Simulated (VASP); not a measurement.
# Zr (P6_3/mmc) in VASP: single point with LDA

Aim: the single point of Zr with LDA.

All numbers are computed with VASP 6.6.1; they aren't measurements. Logs are shortened: lines on timing, memory, paths and dates and some standing lists are left out, and cuts for length are marked.

### Step 1. The cell of the first run

It takes space group P6_3/mmc (No. 194, hexagonal). The conventional cell has a = 3.143 Å, b = 3.143 Å, c = 5.091 Å, α = 90.00°, β = 90.00°, γ = 120.00°. Zr (site symmetry -6m2) has 12 Zr at 3.13 to 3.14 Å within 4.1 Å.

### Step 2. Single point, LDA

Contents of INCAR:

```
SYSTEM = Zr
PREC = Accurate
ENCUT = 500
EDIFF = 1E-6
ISMEAR = 0
SIGMA = 0.1
LREAL = .FALSE.
LASPH = .TRUE.
NELM = 120
ALGO = Normal
ISIF = 2
LWAVE = .FALSE.
LCHARG = .FALSE.
NBANDS = 19
GGA_COMPAT = .FALSE.
```

Contents of KPOINTS:

```
regular mesh
0
G
  15 15 8
  0 0 0
```

Contents of POSCAR:

```
Zr
1.0
    3.1427910601      0.0000000000      0.0000000000
   -1.5713955300      2.7217368968      0.0000000000
    0.0000000000      0.0000000000      5.0911876870
Zr
2
Direct
    0.3333333333      0.6666666667      0.2500000000
    0.6666666667      0.3333333333      0.7500000000
```

Potentials or basis: VASP PAW LDA potentials, release 64 (Zr_sv).

Run with:

```sh
$ cat potpaw_LDA.64/Zr_sv/POTCAR > POTCAR
$ mpirun -np 1 vasp_std > vasp.out
```

OUTCAR:

```text
SYSTEM = Zr
   PREC = Accurate
   ENCUT = 500
   EDIFF = 1E-6
   ISMEAR = 0
   LREAL = .FALSE.
   LASPH = .TRUE.
   NELM = 120
   ISIF = 2

 ion  position               nearest neighbor table
   1  0.333  0.667  0.250-   2 3.13   2 3.13   2 3.13   2 3.13   2 3.13   2 3.13
   2  0.667  0.333  0.750-   1 3.13   1 3.13   1 3.13   1 3.13   1 3.13   1 3.13

  LATTYP: Found a hexagonal cell.
 ALAT       =     3.1427910601
 C/A-ratio  =     1.6199574167

  Lattice vectors:

 A1 = (   3.1427910601,   0.0000000000,   0.0000000000)
 A2 = (  -1.5713955300,   2.7217368968,   0.0000000000)
 A3 = (   0.0000000000,   0.0000000000,   5.0911876870)

Analysis of symmetry for initial positions (statically):
=====================================================================
 Subroutine PRICEL returns:
 Original cell was already a primitive cell.

 Routine SETGRP: Setting up the symmetry group for a
 hexagonal supercell.

 Subroutine GETGRP returns: Found 24 space group operations
 (whereof 12 operations were pure point group operations)
 out of a pool of 24 trial point group operations.

The static configuration has the point symmetry D_3d.
 The point group associated with its full space group is D_6h.

Analysis of symmetry for dynamics (positions and initial velocities):
=====================================================================
 Subroutine PRICEL returns:
 Original cell was already a primitive cell.

 Routine SETGRP: Setting up the symmetry group for a
 hexagonal supercell.

 Subroutine GETGRP returns: Found 24 space group operations
 (whereof 12 operations were pure point group operations)
 out of a pool of 24 trial point group operations.

The dynamic configuration has the point symmetry D_3d.
 The point group associated with its full space group is D_6h.

 Subroutine INISYM returns: Found 24 space group operations
 (whereof 12 operations are pure point group operations),
 and found     1 'primitive' translations

----------------------------------------------------------------------------------------

                                     Primitive cell

  volume of cell :      43.5493

  direct lattice vectors                    reciprocal lattice vectors
     3.142791060  0.000000000  0.000000000     0.318188509  0.183706221  0.000000000
    -1.571395530  2.721736897  0.000000000     0.000000000  0.367412442  0.000000000
     0.000000000  0.000000000  5.091187687     0.000000000  0.000000000  0.196417823

  length of vectors
     3.142791060  3.142791060  5.091187687     0.367412442  0.367412442  0.196417823

  position of ions in fractional coordinates (direct lattice)
     0.333333333  0.666666667  0.250000000
     0.666666667  0.333333333  0.750000000

  ion indices of the primitive-cell ions
   primitive index   ion index
                 1           1
                 2           2

----------------------------------------------------------------------------------------

 KPOINTS: regular mesh

Automatic generation of k-mesh.
 Grid dimensions read from file:
 generate k-points for:   15   15    8

 Generating k-lattice:

  Cartesian coordinates                     Fractional coordinates (reciprocal lattice)
     0.021212567  0.012247081  0.000000000     0.066666667  0.000000000  0.000000000
     0.000000000  0.024494163  0.000000000     0.000000000  0.066666667  0.000000000
     0.000000000  0.000000000  0.024552228     0.000000000  0.000000000  0.125000000

  Length of vectors
     0.024494163  0.024494163  0.024552228

  Shift w.r.t. Gamma in fractional coordinates (k-lattice)
     0.000000000  0.000000000  0.000000000

 Subroutine IBZKPT returns following result:
 ===========================================

 Found    135 irreducible k-points:

 Following reciprocal coordinates:
            Coordinates               Weight
  0.000000  0.000000  0.000000      1.000000
  0.066667  0.000000  0.000000      6.000000
  0.133333  0.000000  0.000000      6.000000
  0.200000  0.000000  0.000000      6.000000
  0.266667  0.000000  0.000000      6.000000
  0.333333  0.000000  0.000000      6.000000
[... 16 lines left out ...]
  0.333333  0.200000  0.000000     12.000000
  0.400000  0.200000  0.000000      6.000000
 [... further k-points ...]
   k-points           NKPTS =    135   k-points in BZ     NKDIM =    135   number of bands    NBANDS=     19
   number of dos      NEDOS =    301   number of ions     NIONS =      2
   total plane-waves  NPLWV =  23040
   dimension x,y,z NGX =    24 NGY =   24 NGZ =   40
   dimension x,y,z NGXF=    48 NGYF=   48 NGZF=   80
   ions per type =               2
   NGX,Y,Z   is equivalent  to a cutoff of  12.70, 12.70, 13.06 a.u.
   NGXF,Y,Z  is equivalent  to a cutoff of  25.39, 25.39, 26.12 a.u.
 SYSTEM =  Zr
   PREC   = accura    normal or accurate (medium, high low for compatibility)
   ISTART =      0    job   : 0-new  1-cont  2-samecut
   ICHARG =      2    charge: 1-file 2-atom 10-const
   ISPIN  =      1    spin polarized calculation?
   LNONCOLLINEAR =      F non collinear calculations
   LSORBIT =      F    spin-orbit coupling
   LASPH  =      T    aspherical Exc in radial PAW
   ENCUT  =  500.0 eV  36.75 Ry    6.06 a.u.   5.73  5.73  9.28*2*pi/ulx,y,z
   NELM   =    120;   NELMIN=  2; NELMDL= -5     # of ELM steps
   EDIFF  = 0.1E-05   stopping-criterion for ELM
   LREAL  =      F    real-space projection
   EDIFFG = 0.1E-04   stopping-criterion for IOM
   NSW    =      0    number of steps for IOM
   IBRION =     -1    ionic relax: 0-MD 1-quasi-New 2-CG
   NFREE  =      0    steps in history (QN), initial steepest desc. (CG)
   ISIF   =      2    stress and relaxation
   ISYM   =      2    0-nonsym 1-usesym 2-fastsym
   POTIM  = 0.5000    time-step for ionic-motion
   TEBEG  =    0.0;   TEEND  =   0.0 temperature during run
   PSTRESS=    0.0 pullay stress
   NELECT =      24.0000    total number of electrons
   NUPDOWN=      -1.0000    fix difference up-down
   EMIN   =  10.00;   EMAX   =-10.00  energy-range for DOS
   EFERMI =   0.00;   METHOD = LEGACY
   ISMEAR =     0;   SIGMA  =   0.10  broadening in eV -4-tet -1-fermi 0-gaus
   EFERMI_NEDOS =   21; number of points for ismear=-14 and -15
   IALGO  =     38    algorithm
   IMIX   =      4    mixing-type and parameters
     AMIX     =   0.40;   BMIX     =  1.00
     AMIX_MAG =   1.60;   BMIX_MAG =  1.00
  volume/ion in A,a.u.               =      21.77       146.94
  Fermi-wavevector in a.u.,A,eV,Ry     =   1.342203  2.536397 24.511030  1.801510
  Thomas-Fermi vector in A             =   2.470376
   LORBIT       =      0    0 simple, 1 ext, 2 COOP (PROOUT), +10 PAW based schemes
   GGA     = CA    functional components
   LHFCALC =     F    Hartree Fock is set to
   AEXX    =    0.0000 exact exchange contribution
   IVDW    =     0    specifies the selected vdW correction
   LEPSILON=     F    determine dielectric tensor
   LRPA    =     F    only Hartree local field effects (RPA)
 non-spin polarized calculation
 Gauss-broadening in eV      SIGMA  =   0.10
  energy-cutoff  :      500.00
  volume of cell :       43.55
 maximum number of plane-waves:      1128
 NGX is ok and might be reduce to    24

 number of electron      23.9999999 magnetization

 Free energy of the ion-electron system (eV)
  ---------------------------------------------------
  ext. energy  EPLUGINS =         0.00000000
  ---------------------------------------------------
  free energy    TOTEN  =       -18.58955882 eV

  energy without entropy =      -18.57890870  energy(sigma->0) =      -18.58423376

 E-fermi :   9.5709     XC(G=0): -11.6021

 val. band max:        9.5677192292   @ k =   0.0667   0.0667   0.3750
 cond. band min:       9.5785149440   @ k =   0.4667   0.0000   0.0000
 fundamental gap:      0.0107957148
 Fermi energy:         9.5709288110

 k-point     1 :       0.0000    0.0000    0.0000
  band No.  band energies     occupation
      1     -38.8784      2.00000
      2     -38.6825      2.00000
      3     -17.6617      2.00000
      4     -16.5758      2.00000
      5     -16.5758      2.00000
      6     -16.4372      2.00000
[... 11 lines left out ...]
     18      11.9050      0.00000
     19      14.3148      0.00000

 k-point     2 :       0.0667    0.0000    0.0000
  band No.  band energies     occupation
      1     -38.8714      2.00000
      2     -38.6791      2.00000
      3     -17.6447      2.00000
      4     -16.6165      2.00000
      5     -16.5887      2.00000
      6     -16.4568      2.00000
[... 11 lines left out ...]
     18      11.7815      0.00000
     19      14.4053      0.00000

 k-point     3 :       0.1333    0.0000    0.0000
  band No.  band energies     occupation
      1     -38.8512      2.00000
      2     -38.6699      2.00000
      3     -17.5951      2.00000
      4     -16.7312      2.00000
      5     -16.6242      2.00000
      6     -16.5733      2.00000
[... 11 lines left out ...]
     18      11.6206      0.00000
     19      14.6109      0.00000

 k-point     4 :       0.2000    0.0000    0.0000
  band No.  band energies     occupation
      1     -38.8206      2.00000
      2     -38.6570      2.00000
      3     -17.5173      2.00000
      4     -16.8994      2.00000
      5     -16.7387      2.00000
      6     -16.6744      2.00000
[... 407 lines left out ...]
     18      14.6950      0.00000
     19      15.6102      0.00000

 k-point    23 :       0.3333    0.2000    0.0000
  band No.  band energies     occupation
      1     -38.6800      2.00000
      2     -38.6271      2.00000
      3     -17.3726      2.00000
      4     -17.2053      2.00000
      5     -17.0838      2.00000
      6     -16.9821      2.00000
[... 11 lines left out ...]
     18      14.6650      0.00000
     19      16.3841      0.00000

 k-point    24 :       0.4000    0.2000    0.0000
  band No.  band energies     occupation
      1     -38.6691      2.00000
      2     -38.6294      2.00000
      3     -17.3999      2.00000
      4     -17.2016      2.00000
      5     -17.0383      2.00000
      6     -17.0195      2.00000
[... 11 lines left out ...]
     18      14.6465      0.00000
     19      16.5940      0.00000

 [... further k-points ...]

------------------------ aborting loop because EDIFF is reached ----------------------------------------

  FORCE on cell =-STRESS in cart. coord.  units (eV):
  Direction    XX          YY          ZZ          XY          YZ          ZX
  --------------------------------------------------------------------------------------
  -------------------------------------------------------------------------------------
  Total        0.0239924      0.0239924      0.0472473      0.0000000     -0.0000000      0.0000000
  in kB        0.8826809      0.8826809      1.7382296      0.0000000     -0.0000000      0.0000000
  external PRESSURE =       1.1678638 kB  Pullay stress =       0.0000000 kB

 VOLUME and BASIS-vectors are now :
 -----------------------------------------------------------------------------
  energy-cutoff  :      500.00
  volume of cell :       43.55
      direct lattice vectors                 reciprocal lattice vectors
     3.142791060  0.000000000  0.000000000     0.318188509  0.183706221  0.000000000
    -1.571395530  2.721736897  0.000000000     0.000000000  0.367412442  0.000000000
     0.000000000  0.000000000  5.091187687     0.000000000  0.000000000  0.196417823

 POSITION                                       TOTAL-FORCE (eV/Angst)
 -----------------------------------------------------------------------------------
     -0.00000      1.81449      1.27280         0.000000     -0.000000      0.000000
      1.57140      0.90725      3.81839        -0.000000      0.000000      0.000000
 -----------------------------------------------------------------------------------
    total drift:                                0.000000     -0.000000      0.000000

  FREE ENERGIE OF THE ION-ELECTRON SYSTEM (eV)
  ---------------------------------------------------
  free  energy   TOTEN  =       -18.5895588246 eV

  energy  without entropy=      -18.5789086987  energy(sigma->0) =      -18.58423376
```

Run time: 58 s. Hardware: 1 thread of Intel Xeon (Emerald Rapids), shared host; peak memory 0.2 GiB.

What came out:

```
Free energy            : -18.5896 eV
Pressure               : 0.1 GPa
Band gap on the k mesh : zero (bands 12 and 13 overlap by 1.35 eV)
```

Stress tensor (GPa, compression positive):
```
0.09 0.00 0.00
0.00 0.09 0.00
0.00 0.00 0.17
```
